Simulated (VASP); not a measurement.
# VBiO4 in VASP: single point with PBE+D4

Aim: the single point of VBiO4 with PBE+D4.

All numbers are computed with VASP 6.6.1; they aren't measurements. Logs are shortened: lines on timing, memory, paths and dates and some standing lists are left out, and cuts for length are marked.

## 1. The cell of the first run

The typed cell holds 12 atoms: a = 6.869 Å, b = 6.869 Å, c = 5.133 Å, α = 111.94°, β = 111.94°, γ = 116.20°.

## 2. Single point, PBE+D4

File INCAR:

```
SYSTEM = VBiO4
ALGO     = Normal         ! electronic algorithm
EDIFF    = 1E-7           ! SCF threshold, eV
ENCUT    = 520            ! plane-wave cutoff, eV
GGA      = PE             ! functional
ISIF     = 2              ! what is computed and relaxed
ISMEAR   = -1             ! smearing method
IVDW     = 13             ! dispersion correction
LASPH    = .True.         ! aspherical terms in the spheres
LCHARG   = .False.        ! write CHGCAR
LREAL    = .False.        ! projectors in reciprocal space
LWAVE    = .False.        ! write WAVECAR
NBANDS   = 64             ! bands
NELM     = 100            ! most SCF steps
PREC     = Accurate       ! precision mode
SIGMA    = 0.02           ! smearing width, eV
```

File KPOINTS:

```
k-points
0
Gamma
  6 6 6
  0 0 0
```

File POSCAR:

```
VBiO4
1.0
    3.6293646238     -5.8314268999     -0.0364479864
    3.6293646238      5.8314268999     -0.0364479864
   -3.5923662576      0.0000000000      3.6659720597
V Bi O
2 2 8
Direct
    0.8749990069      0.1250009931      0.7500000000
    0.1250009931      0.8749990069      0.2500000000
    0.3749778239      0.6250221761      0.7500000000
    0.6250221761      0.3749778239      0.2500000000
    0.9357765644      0.3434207143      0.6404793616
    0.6565792857      0.0642234356      0.8595206384
    0.0642234356      0.6565792857      0.3595206384
    0.3434207143      0.9357765644      0.1404793616
    0.7971306465      0.7047380952      0.8613572816
    0.2952619048      0.2028693535      0.6386427184
    0.2028693535      0.2952619048      0.1386427184
    0.7047380952      0.7971306465      0.3613572816
```

Potentials or basis: VASP PAW PBE potentials, release 64 (V_sv, Bi_d, O).

The run is started by

```bash
> cat potpaw_PBE.64/V_sv/POTCAR potpaw_PBE.64/Bi_d/POTCAR potpaw_PBE.64/O/POTCAR > POTCAR
> mpirun -np 1 vasp_std > vasp.out
```

OUTCAR:

```text
SYSTEM = VBiO4
   EDIFF = 1E-7
   ENCUT = 520
   GGA = PE
   ISIF = 2
   ISMEAR = -1
   IVDW = 13
   LASPH = .True.
   LREAL = .False.
   NELM = 100
   PREC = Accurate

 ion  position               nearest neighbor table
   1  0.875  0.125  0.750-  11 1.73  12 1.73   5 1.73   6 1.73
   2  0.125  0.875  0.250-   9 1.73  10 1.73   7 1.73   8 1.73
   3  0.375  0.625  0.750-   5 2.43   6 2.43  12 2.43  11 2.43   8 2.48   7 2.48  10 2.48   9 2.48
                             4 3.88   4 3.88   4 3.88   4 3.88
   4  0.625  0.375  0.250-   7 2.43   8 2.43   9 2.43  10 2.43   6 2.48   5 2.48  12 2.48  11 2.48
                             3 3.88   3 3.88   3 3.88   3 3.88
   5  0.936  0.343  0.640-   1 1.73   3 2.43   4 2.48
   6  0.657  0.064  0.860-   1 1.73   3 2.43   4 2.48
   7  0.064  0.657  0.360-   2 1.73   4 2.43   3 2.48
   8  0.343  0.936  0.140-   2 1.73   4 2.43   3 2.48
   9  0.797  0.705  0.861-   2 1.73   4 2.43   3 2.48
  10  0.295  0.203  0.639-   2 1.73   4 2.43   3 2.48
  11  0.203  0.295  0.139-   1 1.73   3 2.43   4 2.48
  12  0.705  0.797  0.361-   1 1.73   3 2.43   4 2.48

  LATTYP: Found a base centered monoclinic cell.
 ALAT       =     7.2590952682
 B/A-ratio  =     1.6066539106
 C/A-ratio  =     0.7070694004
 COS(beta)  =    -0.7070372509

  Lattice vectors:

 A1 = (   3.6293646238,  -5.8314268999,  -0.0364479864)
 A2 = (   3.6293646238,   5.8314268999,  -0.0364479864)
 A3 = (  -3.5923662576,   0.0000000000,   3.6659720597)

Analysis of symmetry for initial positions (statically):
=====================================================================
 Subroutine PRICEL returns:
 Original cell was already a primitive cell.

 Routine SETGRP: Setting up the symmetry group for a
 base centered monoclinic supercell.

 Subroutine GETGRP returns: Found  4 space group operations
 (whereof  2 operations were pure point group operations)
 out of a pool of  4 trial point group operations.

The static configuration has the point symmetry S_2 .
 The point group associated with its full space group is C_2h.

Analysis of symmetry for dynamics (positions and initial velocities):
=====================================================================
 Subroutine PRICEL returns:
 Original cell was already a primitive cell.

 Routine SETGRP: Setting up the symmetry group for a
 base centered monoclinic supercell.

 Subroutine GETGRP returns: Found  4 space group operations
 (whereof  2 operations were pure point group operations)
 out of a pool of  4 trial point group operations.

[... 133 lines left out ...]
   NUPDOWN=      -1.0000    fix difference up-down
   EMIN   =  10.00;   EMAX   =-10.00  energy-range for DOS
   EFERMI =   0.00;   METHOD = LEGACY
   ISMEAR =    -1;   SIGMA  =   0.02  broadening in eV -4-tet -1-fermi 0-gaus
   EFERMI_NEDOS =   21; number of points for ismear=-14 and -15
   IALGO  =     38    algorithm
   IMIX   =      4    mixing-type and parameters
     AMIX     =   0.40;   BMIX     =  1.00
     AMIX_MAG =   1.60;   BMIX_MAG =  1.00
  volume/ion in A,a.u.               =      12.80        86.41
  Fermi-wavevector in a.u.,A,eV,Ry     =   1.437395  2.716282 28.111051  2.066104
  Thomas-Fermi vector in A             =   2.556477
   LORBIT       =      0    0 simple, 1 ext, 2 COOP (PROOUT), +10 PAW based schemes
   GGA     = PE    functional components
   LHFCALC =     F    Hartree Fock is set to
   AEXX    =    0.0000 exact exchange contribution
   IVDW    =    13    specifies the selected vdW correction
   LEPSILON=     F    determine dielectric tensor
   LRPA    =     F    only Hartree local field effects (RPA)
 non-spin polarized calculation
  energy-cutoff  :      520.00
  volume of cell :      153.65
 maximum number of plane-waves:      4189
 NGX is ok and might be reduce to    54

 number of electron     104.0000009 magnetization

 Free energy of the ion-electron system (eV)
  ---------------------------------------------------
  ext. energy  EPLUGINS =         0.00000000
  ---------------------------------------------------
  free energy    TOTEN  =       -88.99717600 eV

  energy without entropy =      -88.99717600  energy(sigma->0) =      -88.99717600

 E-fermi :   5.1994     XC(G=0): -10.8667

 val. band max:        4.7116453942   @ k =   0.0000   0.0000   0.3333
 cond. band min:       6.8858580485   @ k =   0.1667   0.1667   0.1667
 fundamental gap:      2.1742126543
 Fermi energy:         5.1993664464

 k-point     1 :       0.0000    0.0000    0.0000
  band No.  band energies     occupation
      1     -59.5644      2.00000
      2     -59.5637      2.00000
      3     -33.5103      2.00000
      4     -33.5101      2.00000
      5     -33.5082      2.00000
      6     -33.5080      2.00000
[... 1597 lines left out ...]
     63       9.8151      0.00000
     64      10.1452      0.00000

 [... further k-points ...]

------------------------ aborting loop because EDIFF is reached ----------------------------------------

  DFT-D4 for vdW energy calculation

  Edisp (eV):   -3.03008

  FORCE on cell =-STRESS in cart. coord.  units (eV):
  Direction    XX          YY          ZZ          XY          YZ          ZX
  --------------------------------------------------------------------------------------
  -------------------------------------------------------------------------------------
  Total       0.59841     0.42067     0.60171     0.00000     0.00000    -0.00122
  in kB       6.23989     4.38654     6.27432     0.00000     0.00000    -0.01275
  external pressure =        5.63 kB  Pullay stress =        0.00 kB

 VOLUME and BASIS-vectors are now :
 -----------------------------------------------------------------------------
  energy-cutoff  :      520.00
  volume of cell :      153.65
      direct lattice vectors                 reciprocal lattice vectors
     3.629364624 -5.831426900 -0.036447986     0.139134367 -0.085742308  0.136340811
     3.629364624  5.831426900 -0.036447986     0.139134367  0.085742308  0.136340811
    -3.592366258  0.000000000  3.665972060     0.002766615  0.000000000  0.275490015

 POSITION                                       TOTAL-FORCE (eV/Angst)
 -----------------------------------------------------------------------------------
      0.93509     -4.37356      2.71303         0.000000      0.002460     -0.000000
      2.73127      4.37356      0.88005         0.000000     -0.002460     -0.000000
      0.93509      1.45812      2.71303         0.000000      0.000190     -0.000000
      2.73127     -1.45812      0.88005         0.000000     -0.000190     -0.000000
      2.34184     -3.45428      2.30136         0.103615      0.070878     -0.033034
     -0.47166     -3.45428      3.12471        -0.103615      0.070878      0.033034
      1.32453      3.45428      1.29172        -0.103615     -0.070878      0.033034
      4.13802      3.45428      0.46837         0.103615     -0.070878     -0.033034
      2.35652     -0.53878      3.10297        -0.033581      0.071873     -0.105045
     -0.48634     -0.53878      2.32309         0.033581      0.071873      0.105045
      1.30984      0.53878      0.49010         0.033581     -0.071873      0.105045
      4.15270      0.53878      1.26999        -0.033581     -0.071873     -0.105045
 -----------------------------------------------------------------------------------
    total drift:                                0.000000     -0.000000     -0.000000

  FREE ENERGIE OF THE ION-ELECTRON SYSTEM (eV)
  ---------------------------------------------------
  free  energy   TOTEN  =       -92.0272565145 eV

  energy  without entropy=      -92.0272565145  energy(sigma->0) =      -92.02725651
```

stdout:

```text
POSCAR found type information on POSCAR V BiO
 POSCAR found :  3 types and      12 ions
 scaLAPACK will be used
 LDA part: xc-table for (Slater+PW92), standard interpolation
 POSCAR, INCAR and KPOINTS ok, starting setup
 FFT: planning ... GRIDC
 FFT: planning ... GRID_SOFT
 FFT: planning ... GRID
 WAVECAR not read
 entering main loop
```

Run time: 29 min. Hardware: 1 thread of Oxide Virtual Turin-like, shared host; peak memory 0.65 GiB.

What came out:

| Item | Value |
| --- | --- |
| Free energy | -92.0273 eV |
| Pressure | 0.6 GPa |
| Largest force | 0.132 eV/Å |
| Band gap on the k mesh | 2.17 eV (least direct gap 2.25 eV) |
| Dispersion energy per atom | -0.253 eV |

Forces on the atoms (eV/Å):
```
V    0.000  0.002  0.000
V    0.000 -0.002  0.000
Bi   0.000  0.000  0.000
Bi   0.000  0.000  0.000
O    0.104  0.071 -0.033
O   -0.104  0.071  0.033
O   -0.104 -0.071  0.033
O    0.104 -0.071 -0.033
O   -0.034  0.072 -0.105
O    0.034  0.072  0.105
O    0.034 -0.072  0.105
O   -0.034 -0.072 -0.105
```

Levels at points of the mesh, in eV from the valence-band top:
```
           k point  band 49  band 50  band 51  band 52  band 53  band 54  band 55  band 56
(0.00, 0.00, 0.00)    -0.98    -0.67    -0.67    -0.46     2.40     2.86     3.13     3.37
(0.50, 0.00, 0.00)    -1.06    -0.95    -0.51    -0.16     2.18     2.61     3.02     3.03
(0.50, 0.50, 0.00)    -0.95    -0.95    -0.73    -0.73     2.95     2.95     3.02     3.02
(0.00, 0.00, 0.50)    -0.89    -0.89    -0.34    -0.34     2.80     2.80     3.04     3.04
(0.50, 0.00, 0.50)    -1.06    -0.95    -0.51    -0.16     2.18     2.61     3.02     3.03
(0.50, 0.50, 0.50)    -0.89    -0.89    -0.34    -0.34     2.80     2.80     3.04     3.04
```

Caveat: spin-orbit coupling is left out, which moves the levels of the heavy elements.
